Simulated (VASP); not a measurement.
# ZnPd4F3 (R-3m) in VASP: single point with PBE

Aim: the single point of ZnPd4F3 with PBE.

All numbers are computed with VASP 6.6.1; they aren't measurements. Logs are shortened: lines on timing, memory, paths and dates and some standing lists are left out, and cuts for length are marked.

### 1 The cell of the first run

Symmetry: R-3m, No. 166, trigonal system. Conventional cell: a = 5.563 Å, b = 5.563 Å, c = 12.163 Å, α = 90.00°, β = 90.00°, γ = 120.00°. Zn (site symmetry -3m) has 6 Pd at 2.59 Å and 6 F at 2.78 Å within 3.4 Å. Within 3.4 Å of Pd (site symmetry 2/m) lie 4 F at 2.59 Å and 2 Zn at 2.59 Å and 6 Pd at 2.78 Å. Pd (site symmetry -3m) has 6 F at 2.59 Å and 6 Pd at 2.78 Å within 3.4 Å. Within 3.4 Å of F (site symmetry 2/m) lie 6 Pd at 2.59 Å and 4 F at 2.78 Å and 2 Zn at 2.78 Å.

The cell was generated, and may not be a known phase.

### 2 Single point, PBE

Contents of INCAR:

```
ALGO = Normal
EDIFF = 1E-6
ENCUT = 600
GGA = PE
GGA_COMPAT = False
ISIF = 2
ISMEAR = 0
LASPH = True
LCHARG = False
LREAL = False
LWAVE = False
NBANDS = 46
NELM = 120
PREC = Accurate
SIGMA = 0.2
```

Contents of KPOINTS:

```
k-points
0
Gamma
  3 3 3
```

Contents of POSCAR:

```
ZnPd4F3
1.0
    2.7816490868      1.6059858490      4.0543996935
   -2.7816490868      1.6059858490      4.0543996935
    0.0000000000     -3.2119716981      4.0543996935
Zn Pd F
1 4 3
Direct
    0.0000000000      0.0000000000      0.0000000000
    0.0000000000      0.0000000000      0.5000000000
    0.5000000000      0.0000000000      0.0000000000
    0.0000000000      0.5000000000      0.0000000000
    0.5000000000      0.5000000000      0.5000000000
    0.5000000000      0.5000000000      0.0000000000
    0.0000000000      0.5000000000      0.5000000000
    0.5000000000      0.0000000000      0.5000000000
```

Potentials or basis: VASP PAW PBE potentials, release 64 (Zn, Pd, F).

The run is started by

```bash
$ cat potpaw_PBE.64/Zn/POTCAR potpaw_PBE.64/Pd/POTCAR potpaw_PBE.64/F/POTCAR > POTCAR
$ mpirun -np 1 vasp_std > vasp.out
```

OUTCAR:

```text
EDIFF = 1E-6
   ENCUT = 600
   GGA = PE
   ISIF = 2
   ISMEAR = 0
   LASPH = True
   LREAL = False
   NELM = 120
   PREC = Accurate

 ion  position               nearest neighbor table
   1  0.000  0.000  0.000-   3 2.59   4 2.59   4 2.59   3 2.59   2 2.59   2 2.59
   2  0.000  0.000  0.500-   7 2.59   8 2.59   7 2.59   8 2.59   1 2.59   1 2.59   4 2.78   3 2.78
                             3 2.78   4 2.78   5 2.78   5 2.78
   3  0.500  0.000  0.000-   1 2.59   6 2.59   6 2.59   1 2.59   8 2.59   8 2.59   5 2.78   5 2.78
                             2 2.78   2 2.78   4 2.78   4 2.78
   4  0.000  0.500  0.000-   1 2.59   6 2.59   1 2.59   6 2.59   7 2.59   7 2.59   5 2.78   2 2.78
                             5 2.78   2 2.78   3 2.78   3 2.78
   5  0.500  0.500  0.500-   7 2.59   8 2.59   8 2.59   7 2.59   6 2.59   6 2.59   3 2.78   4 2.78
                             4 2.78   3 2.78   2 2.78   2 2.78
   6  0.500  0.500  0.000-   3 2.59   4 2.59   3 2.59   4 2.59   5 2.59   5 2.59
   7  0.000  0.500  0.500-   2 2.59   5 2.59   2 2.59   5 2.59   4 2.59   4 2.59
   8  0.500  0.000  0.500-   2 2.59   5 2.59   5 2.59   2 2.59   3 2.59   3 2.59

  LATTYP: Found a trigonal (rhomboedric) cell.
 ALAT       =     5.1725157384
 COS(alpha) =     0.4215963335

  Lattice vectors:

 A1 = (   2.7816490868,   1.6059858490,   4.0543996935)
 A2 = (  -2.7816490868,   1.6059858490,   4.0543996935)
 A3 = (   0.0000000000,  -3.2119716981,   4.0543996935)

Analysis of symmetry for initial positions (statically):
=====================================================================
 Subroutine PRICEL returns:
 Original cell was already a primitive cell.

 Routine SETGRP: Setting up the symmetry group for a
 trigonal (rhombohedral) supercell.

 Subroutine GETGRP returns: Found 12 space group operations
 (whereof 12 operations were pure point group operations)
 out of a pool of 12 trial point group operations.

The static configuration has the point symmetry D_3d.

Analysis of symmetry for dynamics (positions and initial velocities):
=====================================================================
 Subroutine PRICEL returns:
 Original cell was already a primitive cell.

 Routine SETGRP: Setting up the symmetry group for a
 trigonal (rhombohedral) supercell.

 Subroutine GETGRP returns: Found 12 space group operations
 (whereof 12 operations were pure point group operations)
 out of a pool of 12 trial point group operations.

The dynamic configuration has the point symmetry D_3d.

 Subroutine INISYM returns: Found 12 space group operations
 (whereof 12 operations are pure point group operations),
 and found     1 'primitive' translations

----------------------------------------------------------------------------------------

                                     Primitive cell

  volume of cell :     108.6731

  direct lattice vectors                    reciprocal lattice vectors
     2.781649087  1.605985849  4.054399693     0.179749488  0.103778415  0.082215213
    -2.781649087  1.605985849  4.054399693    -0.179749488  0.103778415  0.082215213
     0.000000000 -3.211971698  4.054399693     0.000000000 -0.207556831  0.082215213

  length of vectors
     5.172515738  5.172515738  5.172515738     0.223246902  0.223246902  0.223246902

  position of ions in fractional coordinates (direct lattice)
     0.000000000  0.000000000  0.000000000
     0.000000000  0.000000000  0.500000000
     0.500000000  0.000000000  1.000000000
     0.000000000  0.500000000  1.000000000
     0.500000000  0.500000000  0.500000000
     0.500000000  0.500000000  1.000000000
     0.000000000  0.500000000  0.500000000
     0.500000000  0.000000000  0.500000000

  ion indices of the primitive-cell ions
   primitive index   ion index
                 1           1
                 2           2
                 3           3
                 4           4
                 5           5
                 6           6
                 7           7
                 8           8

----------------------------------------------------------------------------------------

 KPOINTS: k-points

Automatic generation of k-mesh.
 Grid dimensions read from file:
 generate k-points for:    3    3    3

 Generating k-lattice:

  Cartesian coordinates                     Fractional coordinates (reciprocal lattice)
     0.059916496  0.034592805  0.027405071     0.333333333  0.000000000 -0.000000000
    -0.059916496  0.034592805  0.027405071     0.000000000  0.333333333 -0.000000000
     0.000000000 -0.069185610  0.027405071    -0.000000000 -0.000000000  0.333333333

  Length of vectors
     0.074415634  0.074415634  0.074415634

  Shift w.r.t. Gamma in fractional coordinates (k-lattice)
     0.000000000  0.000000000  0.000000000

 Subroutine IBZKPT returns following result:
 ===========================================

 Found      6 irreducible k-points:

 Following reciprocal coordinates:
            Coordinates               Weight
  0.000000  0.000000  0.000000      1.000000
  0.333333  0.000000  0.000000      6.000000
  0.333333  0.333333  0.000000      6.000000
 -0.333333  0.333333  0.000000      6.000000
  0.333333  0.333333  0.333333      2.000000
 -0.333333  0.333333  0.333333      6.000000
   k-points           NKPTS =      6   k-points in BZ     NKDIM =      6   number of bands    NBANDS=     46
   number of dos      NEDOS =    301   number of ions     NIONS =      8
   total plane-waves  NPLWV =  74088
   dimension x,y,z NGX =    42 NGY =   42 NGZ =   42
   dimension x,y,z NGXF=    84 NGYF=   84 NGZF=   84
   ions per type =               1   4   3
   NGX,Y,Z   is equivalent  to a cutoff of  13.50, 13.50, 13.50 a.u.
   NGXF,Y,Z  is equivalent  to a cutoff of  27.00, 27.00, 27.00 a.u.
 SYSTEM =  unknown system
   PREC   = accura    normal or accurate (medium, high low for compatibility)
   ISTART =      0    job   : 0-new  1-cont  2-samecut
   ICHARG =      2    charge: 1-file 2-atom 10-const
   ISPIN  =      1    spin polarized calculation?
   LNONCOLLINEAR =      F non collinear calculations
   LSORBIT =      F    spin-orbit coupling
   LASPH  =      T    aspherical Exc in radial PAW
   ENCUT  =  600.0 eV  44.10 Ry    6.64 a.u.  10.33 10.33 10.33*2*pi/ulx,y,z
   NELM   =    120;   NELMIN=  2; NELMDL= -5     # of ELM steps
   EDIFF  = 0.1E-05   stopping-criterion for ELM
   LREAL  =      F    real-space projection
   EDIFFG = 0.1E-04   stopping-criterion for IOM
   NSW    =      0    number of steps for IOM
   IBRION =     -1    ionic relax: 0-MD 1-quasi-New 2-CG
   NFREE  =      0    steps in history (QN), initial steepest desc. (CG)
   ISIF   =      2    stress and relaxation
   ISYM   =      2    0-nonsym 1-usesym 2-fastsym
   POTIM  = 0.5000    time-step for ionic-motion
   TEBEG  =    0.0;   TEEND  =   0.0 temperature during run
   PSTRESS=    0.0 pullay stress
   NELECT =      73.0000    total number of electrons
   NUPDOWN=      -1.0000    fix difference up-down
   EMIN   =  10.00;   EMAX   =-10.00  energy-range for DOS
   EFERMI =   0.00;   METHOD = LEGACY
   ISMEAR =     0;   SIGMA  =   0.20  broadening in eV -4-tet -1-fermi 0-gaus
   EFERMI_NEDOS =   21; number of points for ismear=-14 and -15
   IALGO  =     38    algorithm
   IMIX   =      4    mixing-type and parameters
     AMIX     =   0.40;   BMIX     =  1.00
     AMIX_MAG =   1.60;   BMIX_MAG =  1.00
  volume/ion in A,a.u.               =      13.58        91.67
  Fermi-wavevector in a.u.,A,eV,Ry     =   1.433756  2.709405 27.968890  2.055655
  Thomas-Fermi vector in A             =   2.553239
   LORBIT       =      0    0 simple, 1 ext, 2 COOP (PROOUT), +10 PAW based schemes
   GGA     = PE    functional components
   LHFCALC =     F    Hartree Fock is set to
   AEXX    =    0.0000 exact exchange contribution
   IVDW    =     0    specifies the selected vdW correction
   LEPSILON=     F    determine dielectric tensor
   LRPA    =     F    only Hartree local field effects (RPA)
 non-spin polarized calculation
 Gauss-broadening in eV      SIGMA  =   0.20
  energy-cutoff  :      600.00
  volume of cell :      108.67
 maximum number of plane-waves:      3635
 NGX is ok and might be reduce to    42

 number of electron      72.9999992 magnetization

 Free energy of the ion-electron system (eV)
  ---------------------------------------------------
  ext. energy  EPLUGINS =         0.00000000
  ---------------------------------------------------
  free energy    TOTEN  =       -30.49499176 eV

  energy without entropy =      -30.34233238  energy(sigma->0) =      -30.41866207

 E-fermi :   5.1147     XC(G=0): -11.7802

 val. band max:        5.0858513754   @ k =   0.3333   0.0000   0.0000
 cond. band min:       5.2676711871   @ k =   0.3333   0.0000   0.0000
 fundamental gap:      0.1818198117
 Fermi energy:         5.1147177679

 k-point     1 :       0.0000    0.0000    0.0000
  band No.  band energies     occupation
      1     -17.1305      2.00000
      2     -16.7409      2.00000
      3     -16.7409      2.00000
      4      -1.8304      2.00000
      5      -1.4249      2.00000
      6      -1.4249      2.00000
[... 38 lines left out ...]
     45      12.6994      0.00000
     46      12.7645      0.00000

 k-point     2 :       0.3333    0.0000    0.0000
  band No.  band energies     occupation
      1     -17.0412      2.00000
      2     -16.8182      2.00000
      3     -16.7341      2.00000
      4      -1.6443      2.00000
      5      -1.4095      2.00000
      6      -1.3190      2.00000
[... 38 lines left out ...]
     45      13.8153      0.00000
     46      14.9617      0.00000

 k-point     3 :       0.3333    0.3333    0.0000
  band No.  band energies     occupation
      1     -17.0292      2.00000
      2     -16.8092      2.00000
      3     -16.7320      2.00000
      4      -1.5142      2.00000
      5      -1.3330      2.00000
      6      -1.2698      2.00000
[... 38 lines left out ...]
     45      14.1456      0.00000
     46      14.7761      0.00000

 k-point     4 :      -0.3333    0.3333    0.0000
  band No.  band energies     occupation
      1     -16.9240      2.00000
      2     -16.9165      2.00000
      3     -16.7320      2.00000
      4      -1.4869      2.00000
      5      -1.3052      2.00000
      6      -1.2825      2.00000
[... 38 lines left out ...]
     45      13.8969      0.00000
     46      14.7104      0.00000

 k-point     5 :       0.3333    0.3333    0.3333
  band No.  band energies     occupation
      1     -17.0949      2.00000
      2     -16.7238      2.00000
      3     -16.7238      2.00000
      4      -1.3891      2.00000
      5      -1.2467      2.00000
      6      -1.2467      2.00000
[... 38 lines left out ...]
     45      12.6588      0.00000
     46      14.7242      0.00000

 k-point     6 :      -0.3333    0.3333    0.3333
  band No.  band energies     occupation
      1     -17.0139      2.00000
      2     -16.8086      2.00000
      3     -16.7245      2.00000
      4      -1.3046      2.00000
      5      -1.2643      2.00000
      6      -1.2442      2.00000
[... 38 lines left out ...]
     45      14.5171      0.00000
     46      14.8172      0.00000

------------------------ aborting loop because EDIFF is reached ----------------------------------------

  FORCE on cell =-STRESS in cart. coord.  units (eV):
  Direction    XX          YY          ZZ          XY          YZ          ZX
  --------------------------------------------------------------------------------------
  -------------------------------------------------------------------------------------
  Total       -0.2312785     -0.2312785     -0.1735629      0.0000000      0.0000000     -0.0000000
  in kB       -3.4097607     -3.4097607     -2.5588546      0.0000000      0.0000000     -0.0000000
  external PRESSURE =      -3.1261253 kB  Pullay stress =       0.0000000 kB

 VOLUME and BASIS-vectors are now :
 -----------------------------------------------------------------------------
  energy-cutoff  :      600.00
  volume of cell :      108.67
      direct lattice vectors                 reciprocal lattice vectors
     2.781649087  1.605985849  4.054399693     0.179749488  0.103778415  0.082215213
    -2.781649087  1.605985849  4.054399693    -0.179749488  0.103778415  0.082215213
     0.000000000 -3.211971698  4.054399693     0.000000000 -0.207556831  0.082215213

 POSITION                                       TOTAL-FORCE (eV/Angst)
 -----------------------------------------------------------------------------------
      0.00000      0.00000      0.00000        -0.000000     -0.000000     -0.000000
      0.00000     -1.60599      2.02720        -0.000000     -0.000000     -0.000000
      1.39082      0.80299      2.02720        -0.000000      0.000000      0.000000
     -1.39082      0.80299      2.02720         0.000000     -0.000000      0.000000
      0.00000     -0.00000      6.08160        -0.000000     -0.000000     -0.000000
      0.00000      1.60599      4.05440         0.000000     -0.000000     -0.000000
     -1.39082     -0.80299      4.05440         0.000000      0.000000      0.000000
      1.39082     -0.80299      4.05440        -0.000000      0.000000      0.000000
 -----------------------------------------------------------------------------------
    total drift:                               -0.000000      0.000000     -0.000000

  FREE ENERGIE OF THE ION-ELECTRON SYSTEM (eV)
  ---------------------------------------------------
  free  energy   TOTEN  =       -30.4949917609 eV

  energy  without entropy=      -30.3423323758  energy(sigma->0) =      -30.41866207
```

Run time: 93 s. Hardware: 1 thread of Intel Xeon 8481C, shared host; peak memory 0.26 GiB.

What came out:

- Free energy: -30.4950 eV
- Pressure: -0.3 GPa
- Band gap on the k mesh: zero (an odd number of electrons rules out a gap without spin polarisation)

Levels at points of the mesh, in eV from the Fermi level:
```csv
k point,band 33,band 34,band 35,band 36,band 37,band 38,band 39,band 40,band 41,band 42
"(0.00, 0.00, 0.00)",-0.58,-0.46,-0.46,0.30,0.36,0.36,1.50,4.27,4.27,5.26
```

Caveat: the k points lie up to 0.47 Å⁻¹ apart, too coarse for converged energies and pressures of a metal.

The gap in the log of VASP goes by the Fermi energy; the results here count the filled bands.